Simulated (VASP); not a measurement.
# AlCo in VASP: a series of runs

Runs on AlCo. Level: PBEsol. Tasks: single point.

All numbers are computed with VASP 6.6.1; they aren't measurements. Logs are shortened: lines on timing, memory, paths and dates and some standing lists are left out, and cuts for length are marked.

## 1. The cell of the first run

The structure is cubic, space group Pm-3m (No. 221). The conventional cell has a = 2.823 Å, b = 2.823 Å, c = 2.823 Å, α = 90.00°, β = 90.00°, γ = 90.00°. Al (site symmetry m-3m) has 8 Co at 2.44 Å and 6 Al at 2.82 Å within 3.2 Å. Co (site symmetry m-3m) has 8 Al at 2.44 Å and 6 Co at 2.82 Å within 3.2 Å.

## 2. Single point, PBEsol

Input file INCAR:

```
  ALGO = Normal
  EDIFF = 1E-7
  ENCUT = 520
  GGA = PS
  ISIF = 2
  ISMEAR = 0
  LASPH = T
  LCHARG = T
  LELF = T
  LREAL = F
  LVHAR = T
  LWAVE = F
  NBANDS = 13
  NELM = 60
  PREC = Accurate
  SIGMA = 0.15
```

Input file KPOINTS:

```
k-points
0
Gamma
  22 22 22
```

Input file POSCAR:

```
AlCo
1.0
    2.8225855357      0.0000000000      0.0000000000
    0.0000000000      2.8225855357      0.0000000000
    0.0000000000      0.0000000000      2.8225855357
Al Co
1 1
Direct
    0.0000000000      0.0000000000      0.0000000000
    0.5000000000      0.5000000000      0.5000000000
```

Potentials or basis: VASP PAW PBE potentials, release 64 (Al, Co).

Command:

```
cat potpaw_PBE.64/Al/POTCAR potpaw_PBE.64/Co/POTCAR > POTCAR
mpirun -np 1 vasp_std > vasp.out
```

OUTCAR:

```text
EDIFF = 1E-7
   ENCUT = 520
   GGA = PS
   ISIF = 2
   ISMEAR = 0
   LASPH = T
   LREAL = F
   NELM = 60
   PREC = Accurate

 ion  position               nearest neighbor table
   1  0.000  0.000  0.000-   2 2.44   2 2.44   2 2.44   2 2.44   2 2.44   2 2.44   2 2.44   2 2.44

   2  0.500  0.500  0.500-   1 2.44   1 2.44   1 2.44   1 2.44   1 2.44   1 2.44   1 2.44   1 2.44

  LATTYP: Found a simple cubic cell.
 ALAT       =     2.8225855357

  Lattice vectors:

 A1 = (   2.8225855357,   0.0000000000,   0.0000000000)
 A2 = (   0.0000000000,   2.8225855357,   0.0000000000)
 A3 = (   0.0000000000,   0.0000000000,   2.8225855357)

Analysis of symmetry for initial positions (statically):
=====================================================================
 Subroutine PRICEL returns:
 Original cell was already a primitive cell.

 Routine SETGRP: Setting up the symmetry group for a
 simple cubic supercell.

 Subroutine GETGRP returns: Found 48 space group operations
 (whereof 48 operations were pure point group operations)
 out of a pool of 48 trial point group operations.

The static configuration has the point symmetry O_h .

Analysis of symmetry for dynamics (positions and initial velocities):
=====================================================================
 Subroutine PRICEL returns:
 Original cell was already a primitive cell.

 Routine SETGRP: Setting up the symmetry group for a
 simple cubic supercell.

 Subroutine GETGRP returns: Found 48 space group operations
 (whereof 48 operations were pure point group operations)
 out of a pool of 48 trial point group operations.

The dynamic configuration has the point symmetry O_h .

 Subroutine INISYM returns: Found 48 space group operations
 (whereof 48 operations are pure point group operations),
 and found     1 'primitive' translations

----------------------------------------------------------------------------------------

                                     Primitive cell

  volume of cell :      22.4875

  direct lattice vectors                    reciprocal lattice vectors
     2.822585536  0.000000000  0.000000000     0.354285100  0.000000000  0.000000000
     0.000000000  2.822585536  0.000000000     0.000000000  0.354285100  0.000000000
     0.000000000  0.000000000  2.822585536     0.000000000  0.000000000  0.354285100

  length of vectors
     2.822585536  2.822585536  2.822585536     0.354285100  0.354285100  0.354285100

  position of ions in fractional coordinates (direct lattice)
     0.000000000  0.000000000  0.000000000
     0.500000000  0.500000000  0.500000000

  ion indices of the primitive-cell ions
   primitive index   ion index
                 1           1
                 2           2

----------------------------------------------------------------------------------------

 KPOINTS: k-points

Automatic generation of k-mesh.
 Grid dimensions read from file:
 generate k-points for:   22   22   22

 Generating k-lattice:

  Cartesian coordinates                     Fractional coordinates (reciprocal lattice)
     0.016103868  0.000000000  0.000000000     0.045454545  0.000000000  0.000000000
     0.000000000  0.016103868  0.000000000     0.000000000  0.045454545  0.000000000
     0.000000000  0.000000000  0.016103868     0.000000000  0.000000000  0.045454545

  Length of vectors
     0.016103868  0.016103868  0.016103868

  Shift w.r.t. Gamma in fractional coordinates (k-lattice)
     0.000000000  0.000000000  0.000000000

 Subroutine IBZKPT returns following result:
 ===========================================

 Found    364 irreducible k-points:

 Following reciprocal coordinates:
            Coordinates               Weight
  0.000000  0.000000  0.000000      1.000000
  0.045455  0.000000  0.000000      6.000000
  0.090909  0.000000  0.000000      6.000000
  0.136364  0.000000  0.000000      6.000000
  0.181818  0.000000  0.000000      6.000000
  0.227273  0.000000  0.000000      6.000000
[... 16 lines left out ...]
  0.500000  0.045455  0.000000     12.000000
  0.090909  0.090909  0.000000     12.000000
 [... further k-points ...]
   k-points           NKPTS =    364   k-points in BZ     NKDIM =    364   number of bands    NBANDS=     13
   number of dos      NEDOS =    301   number of ions     NIONS =      2
   total plane-waves  NPLWV =  13824
   dimension x,y,z NGX =    24 NGY =   24 NGZ =   24
   dimension x,y,z NGXF=    48 NGYF=   48 NGZF=   48
   ions per type =               1   1
   NGX,Y,Z   is equivalent  to a cutoff of  14.14, 14.14, 14.14 a.u.
   NGXF,Y,Z  is equivalent  to a cutoff of  28.27, 28.27, 28.27 a.u.
 SYSTEM =  unknown system
   PREC   = accura    normal or accurate (medium, high low for compatibility)
   ISTART =      0    job   : 0-new  1-cont  2-samecut
   ICHARG =      2    charge: 1-file 2-atom 10-const
   ISPIN  =      1    spin polarized calculation?
   LNONCOLLINEAR =      F non collinear calculations
   LSORBIT =      F    spin-orbit coupling
   LASPH  =      T    aspherical Exc in radial PAW
   ENCUT  =  520.0 eV  38.22 Ry    6.18 a.u.   5.25  5.25  5.25*2*pi/ulx,y,z
   NELM   =     60;   NELMIN=  2; NELMDL= -5     # of ELM steps
   EDIFF  = 0.1E-06   stopping-criterion for ELM
   LREAL  =      F    real-space projection
   EDIFFG = 0.1E-05   stopping-criterion for IOM
   NSW    =      0    number of steps for IOM
   IBRION =     -1    ionic relax: 0-MD 1-quasi-New 2-CG
   NFREE  =      0    steps in history (QN), initial steepest desc. (CG)
   ISIF   =      2    stress and relaxation
   ISYM   =      2    0-nonsym 1-usesym 2-fastsym
   POTIM  = 0.5000    time-step for ionic-motion
   TEBEG  =    0.0;   TEEND  =   0.0 temperature during run
   PSTRESS=    0.0 pullay stress
   NELECT =      12.0000    total number of electrons
   NUPDOWN=      -1.0000    fix difference up-down
   EMIN   =  10.00;   EMAX   =-10.00  energy-range for DOS
   EFERMI =   0.00;   METHOD = LEGACY
   ISMEAR =     0;   SIGMA  =   0.15  broadening in eV -4-tet -1-fermi 0-gaus
   EFERMI_NEDOS =   21; number of points for ismear=-14 and -15
   IALGO  =     38    algorithm
   IMIX   =      4    mixing-type and parameters
     AMIX     =   0.40;   BMIX     =  1.00
     AMIX_MAG =   1.60;   BMIX_MAG =  1.00
  volume/ion in A,a.u.               =      11.24        75.88
  Fermi-wavevector in a.u.,A,eV,Ry     =   1.327868  2.509306 23.990236  1.763233
  Thomas-Fermi vector in A             =   2.457148
   LORBIT       =      0    0 simple, 1 ext, 2 COOP (PROOUT), +10 PAW based schemes
   GGA     = PS    functional components
   LHFCALC =     F    Hartree Fock is set to
   AEXX    =    0.0000 exact exchange contribution
   IVDW    =     0    specifies the selected vdW correction
   LEPSILON=     F    determine dielectric tensor
   LRPA    =     F    only Hartree local field effects (RPA)
 non-spin polarized calculation
 Gauss-broadening in eV      SIGMA  =   0.15
  energy-cutoff  :      520.00
  volume of cell :       22.49
 maximum number of plane-waves:       624
 NGX is ok and might be reduce to    24

 number of electron      11.9999996 magnetization

 Free energy of the ion-electron system (eV)
  ---------------------------------------------------
  ext. energy  EPLUGINS =         0.00000000
  ---------------------------------------------------
  free energy    TOTEN  =       -13.08584361 eV

  energy without entropy =      -13.07697812  energy(sigma->0) =      -13.08141086

 E-fermi :  10.8214     XC(G=0): -12.5269

 val. band max:       10.8093632268   @ k =   0.4545   0.4091   0.0909
 cond. band min:      10.8428809621   @ k =   0.5000   0.3636   0.0909
 fundamental gap:      0.0335177353
 Fermi energy:        10.8213880410

 k-point     1 :       0.0000    0.0000    0.0000
  band No.  band energies     occupation
      1      -0.4269      2.00000
      2       7.7219      2.00000
      3       7.7219      2.00000
      4       9.9855      2.00000
      5       9.9855      2.00000
      6       9.9855      2.00000
      7      16.9481      0.00000
      8      16.9481      0.00000
      9      16.9481      0.00000
     10      19.7114      0.00000
     11      19.7114      0.00000
     12      26.5440      0.00000
     13      32.7908      0.00000

 k-point     2 :       0.0455    0.0000    0.0000
  band No.  band energies     occupation
      1      -0.3868      2.00000
      2       7.7192      2.00000
      3       7.7333      2.00000
      4       9.9630      2.00000
      5       9.9630      2.00000
      6       9.9879      2.00000
      7      16.5048      0.00000
      8      17.0045      0.00000
      9      17.0045      0.00000
     10      19.7050      0.00000
     11      20.1283      0.00000
     12      26.6692      0.00000
     13      32.2539      0.00000

 k-point     3 :       0.0909    0.0000    0.0000
  band No.  band energies     occupation
      1      -0.2669      2.00000
      2       7.7065      2.00000
      3       7.7669      2.00000
      4       9.8987      2.00000
      5       9.8987      2.00000
      6       9.9948      2.00000
      7      15.5937      0.00000
      8      17.1705      0.00000
      9      17.1705      0.00000
     10      19.6859      0.00000
     11      20.9536      0.00000
     12      27.0541      0.00000
     13      31.2302      0.00000

 k-point     4 :       0.1364    0.0000    0.0000
  band No.  band energies     occupation
      1      -0.0681      2.00000
      2       7.6701      2.00000
      3       7.8204      2.00000
      4       9.8009      2.00000
      5       9.8009      2.00000
      6      10.0057      2.00000
      7      14.5914      0.00000
      8      17.4382      0.00000
      9      17.4382      0.00000
     10      19.6546      0.00000
     11      21.8016      0.00000
     12      27.7156      0.00000
     13      30.1136      0.00000

 k-point     5 :       0.1818    0.0000    0.0000
  band No.  band energies     occupation
      1       0.2082      2.00000
      2       7.5853      2.00000
      3       7.8904      2.00000
      4       9.6813      2.00000
      5       9.6813      2.00000
      6      10.0197      2.00000
      7      13.6316      0.00000
      8      17.7967      0.00000
      9      17.7967      0.00000
     10      19.6120      0.00000
     11      22.5557      0.00000
     12      28.6502      0.00000
     13      28.9958      0.00000
[... 257 lines left out ...]
 k-point    22 :       0.4545    0.0455    0.0000
  band No.  band energies     occupation
      1       3.3436      2.00000
      2       4.7632      2.00000
      3       8.3321      2.00000
      4       9.0737      2.00000
      5       9.0931      2.00000
      6      10.0822      2.00000
      7      11.0397      0.03954
      8      19.1233      0.00000
      9      20.9895      0.00000
     10      21.2656      0.00000
     11      23.1012      0.00000
     12      23.2595      0.00000
     13      26.1348      0.00000

 k-point    23 :       0.5000    0.0455    0.0000
  band No.  band energies     occupation
      1       3.9921      2.00000
      2       4.0961      2.00000
      3       8.3465      2.00000
      4       9.0583      2.00000
      5       9.0776      2.00000
      6      10.0847      2.00000
      7      11.0134      0.07028
      8      19.1477      0.00000
      9      21.2226      0.00000
     10      21.6495      0.00000
     11      22.7902      0.00000
     12      22.8287      0.00000
     13      26.3988      0.00000

 k-point    24 :       0.0909    0.0909    0.0000
  band No.  band energies     occupation
      1      -0.1078      2.00000
      2       7.7315      2.00000
      3       7.7781      2.00000
      4       9.8026      2.00000
      5       9.8882      2.00000
      6       9.9301      2.00000
      7      15.5295      0.00000
      8      16.0632      0.00000
      9      17.3903      0.00000
     10      20.3151      0.00000
     11      21.6357      0.00000
     12      27.5013      0.00000
     13      29.6305      0.00000

 [... further k-points ...]

------------------------ aborting loop because EDIFF is reached ----------------------------------------

  FORCE on cell =-STRESS in cart. coord.  units (eV):
  Direction    XX          YY          ZZ          XY          YZ          ZX
  --------------------------------------------------------------------------------------
  -------------------------------------------------------------------------------------
  Total        0.0170598      0.0170598      0.0170598     -0.0000000      0.0000000      0.0000000
  in kB        1.2154688      1.2154688      1.2154688     -0.0000000      0.0000000      0.0000000
  external PRESSURE =       1.2154688 kB  Pullay stress =       0.0000000 kB

 VOLUME and BASIS-vectors are now :
 -----------------------------------------------------------------------------
  energy-cutoff  :      520.00
  volume of cell :       22.49
      direct lattice vectors                 reciprocal lattice vectors
     2.822585536  0.000000000  0.000000000     0.354285100  0.000000000  0.000000000
     0.000000000  2.822585536  0.000000000     0.000000000  0.354285100  0.000000000
     0.000000000  0.000000000  2.822585536     0.000000000  0.000000000  0.354285100

 POSITION                                       TOTAL-FORCE (eV/Angst)
 -----------------------------------------------------------------------------------
      0.00000      0.00000      0.00000         0.000000      0.000000      0.000000
      1.41129      1.41129      1.41129         0.000000      0.000000      0.000000
 -----------------------------------------------------------------------------------
    total drift:                                0.000000     -0.000000     -0.000000

  FREE ENERGIE OF THE ION-ELECTRON SYSTEM (eV)
  ---------------------------------------------------
  free  energy   TOTEN  =       -13.0858436082 eV

  energy  without entropy=      -13.0769781177  energy(sigma->0) =      -13.08141086
```

Run time: 40 s. Hardware: 1 thread of Intel Xeon Platinum 8488C (Sapphire Rapids), shared host; peak memory 0.23 GiB.

What came out:

```yaml
Free_energy: -13.0858 eV
Pressure: 0.1 GPa
Band_gap_on_the_k_mesh: zero (bands 6 and 7 overlap by 2.63 eV)
```

Caveat: the PAW data sets were made with another functional, which shifts forces and pressure a little; the run has no spin polarisation. Spin polarisation is off, so any magnetic state and its effect on volume and gap are missing.

## 3. Single point, PBEsol

Input file INCAR:

```
SYSTEM = AlCo
  PREC = Accurate
  ENCUT = 520
  EDIFF = 1E-7
  ISMEAR = 0
  SIGMA = 0.15
  LREAL = .FALSE.
  LASPH = .TRUE.
  NELM = 80
  ALGO = Fast
  ISIF = 2
  LWAVE = .FALSE.
  LCHARG = .FALSE.
  GGA = PS
  NBANDS = 13
```

Input file KPOINTS:

```
Automatic mesh
0
G
  24 24 24
  0 0 0
```

POSCAR is that of step 2.

Potentials or basis: VASP PAW PBE potentials, release 64 (Al, Co).

Command:

```
cat potpaw_PBE.64/Al/POTCAR potpaw_PBE.64/Co/POTCAR > POTCAR
mpirun -np 1 vasp_std > vasp.out
```

Wall time 71 s (1 thread of Intel Xeon Platinum 8488C (Sapphire Rapids), shared host); peak memory 0.26 GiB.

The run converged. Its results:

```
Free energy            : -13.0859 eV
Pressure               : 0.1 GPa
Band gap on the k mesh : zero (bands 6 and 7 overlap by 2.63 eV)
```

Levels at points of the mesh, in eV from the Fermi level:
| k point | band 3 | band 4 | band 5 | band 6 | band 7 | band 8 | band 9 | band 10 |
| --- | --- | --- | --- | --- | --- | --- | --- | --- |
| (0.00, 0.00, 0.00) | -3.10 | -0.84 | -0.84 | -0.84 | 6.13 | 6.13 | 6.13 | 8.89 |
| (0.50, 0.00, 0.00) | -2.49 | -1.75 | -1.75 | -0.72 | 0.19 | 8.47 | 10.76 | 10.76 |
| (0.50, 0.50, 0.00) | -2.71 | -2.71 | -1.54 | -1.54 | -0.25 | 2.50 | 3.69 | 13.11 |
| (0.50, 0.50, 0.50) | -4.05 | -0.21 | -0.21 | 2.38 | 2.38 | 2.38 | 4.43 | 5.54 |

Caveat: the PAW data sets were made with another functional, which shifts forces and pressure a little; the run has no spin polarisation.

## 4. Single point, PBEsol

This run uses another cell than the first one: it holds 8 atoms, not 2.

Input file INCAR:

```
SYSTEM = AlCo
PREC     = Accurate       ! precision mode
ENCUT    = 520            ! plane-wave cutoff, eV
EDIFF    = 1E-6           ! SCF threshold, eV
ISMEAR   = 0              ! smearing method
SIGMA    = 0.15           ! smearing width, eV
LREAL    = .False.        ! projectors in reciprocal space
LASPH    = .True.         ! aspherical terms in the spheres
NELM     = 60             ! most SCF steps
ALGO     = Fast           ! electronic algorithm
ISIF     = 2              ! what is computed and relaxed
LWAVE    = .False.        ! write WAVECAR
LCHARG   = .False.        ! write CHGCAR
GGA      = PS             ! functional
NBANDS   = 34             ! bands
```

Input file KPOINTS:

```
regular mesh
0
Gamma
  16 16 16
  0 0 0
```

Input file POSCAR:

```
AlCo
1.0
   -2.8225855357      2.8225855357      2.8225855357
    2.8225855357     -2.8225855357      2.8225855357
    2.8225855357      2.8225855357     -2.8225855357
Al Co
4 4
Direct
    0.0000000000      0.5000000000      0.5000000000
    0.5000000000      0.0000000000      0.5000000000
    0.5000000000      0.5000000000      0.0000000000
    0.0000000000      0.0000000000      0.0000000000
    0.5000000000      0.5000000000      0.5000000000
    0.0000000000      0.0000000000      0.5000000000
    0.0000000000      0.5000000000      0.0000000000
    0.5000000000      0.0000000000      0.0000000000
```

Command:

```
cat potpaw_PBE.64/Al/POTCAR potpaw_PBE.64/Co/POTCAR > POTCAR
mpirun -np 1 vasp_std > vasp.out
```

It took 8.9 min on 1 thread of Intel Xeon Platinum 8488C (Sapphire Rapids), shared host; peak memory 0.46 GiB.

The run converged. Its results:

* Free energy: -52.3432 eV
* Pressure: -0.1 GPa
* Band gap on the k mesh: zero (bands 24 and 25 overlap by 0.51 eV)

Levels at points of the mesh, in eV from the Fermi level:
| k point | band 22 | band 23 | band 24 | band 25 | band 26 | band 27 |
| --- | --- | --- | --- | --- | --- | --- |
| (0.00, 0.00, 0.00) | -0.84 | -0.84 | -0.84 | -0.25 | -0.25 | -0.25 |
| (0.50, 0.00, 0.00) | -1.19 | -0.66 | -0.66 | 0.27 | 0.27 | 1.75 |
| (0.50, 0.50, 0.50) | -0.21 | -0.21 | 0.19 | 0.19 | 0.19 | 2.38 |

Caveat: the PAW data sets were made with another functional, which shifts forces and pressure a little; the run has no spin polarisation.

## 5. Single point, PBEsol (biaxial strain in the a-b plane: +3.0 %, then relaxed in part)

Input file INCAR:

```
SYSTEM = AlCo
  PREC = Accurate
  ENCUT = 520
  EDIFF = 1E-6
  ISMEAR = 0
  SIGMA = 0.1
  LREAL = .FALSE.
  LASPH = .TRUE.
  NELM = 100
  ALGO = Fast
  ISIF = 2
  LWAVE = .FALSE.
  LCHARG = .FALSE.
  GGA = PS
  NBANDS = 13
```

Input file KPOINTS:

```
regular mesh
0
G
  18 18 18
  0 0 0
```

Input file POSCAR:

```
AlCo
1.0
    2.9072631039      0.0000000000      0.0000000000
    0.0000000000      2.9072631039      0.0000000000
    0.0000000000      0.0000000000      2.7642806734
Al Co
1 1
Direct
    0.0000000000      0.0000000000      0.0000000000
    0.5000000000      0.5000000000      0.5000000000
```

Command:

```
cat potpaw_PBE.64/Al/POTCAR potpaw_PBE.64/Co/POTCAR > POTCAR
mpirun -np 1 vasp_std > vasp.out
```

It took 2.5 min on 1 thread of AMD EPYC 7R43 (Zen 3), shared host; peak memory 0.25 GiB.

The run converged. Its results:

```
Free energy            : -13.0417 eV
Pressure               : -6.5 GPa
Band gap on the k mesh : zero (bands 6 and 7 overlap by 2.68 eV)
```

Stress tensor (GPa, compression positive):
```
-9.71  0.00  0.00
 0.00 -9.71  0.00
 0.00  0.00  0.00
```

Levels at points of the mesh, in eV from the Fermi level:
```tsv
k point	band 4	band 5	band 6	band 7	band 8	band 9
(0.00, 0.00, 0.00)	-0.88	-0.68	-0.68	5.36	5.36	7.23
(0.50, 0.00, 0.00)	-1.76	-1.38	-0.58	0.06	8.38	9.97
(0.50, 0.50, 0.00)	-2.83	-1.22	-1.22	-0.31	2.10	3.18
(0.00, 0.00, 0.50)	-1.72	-1.72	-0.74	0.52	8.48	10.13
(0.50, 0.00, 0.50)	-2.32	-1.52	-1.48	-0.16	2.61	3.65
(0.50, 0.50, 0.50)	-0.26	-0.07	2.37	2.37	2.55	4.12
```

Caveat: the cell differs from its parent crystal (biaxial strain in the a-b plane: +3.0 %, then relaxed in part); the cell stands under tension; the PAW data sets were made with another functional, which shifts forces and pressure a little; the run has no spin polarisation.

[end of part 1 of 2]
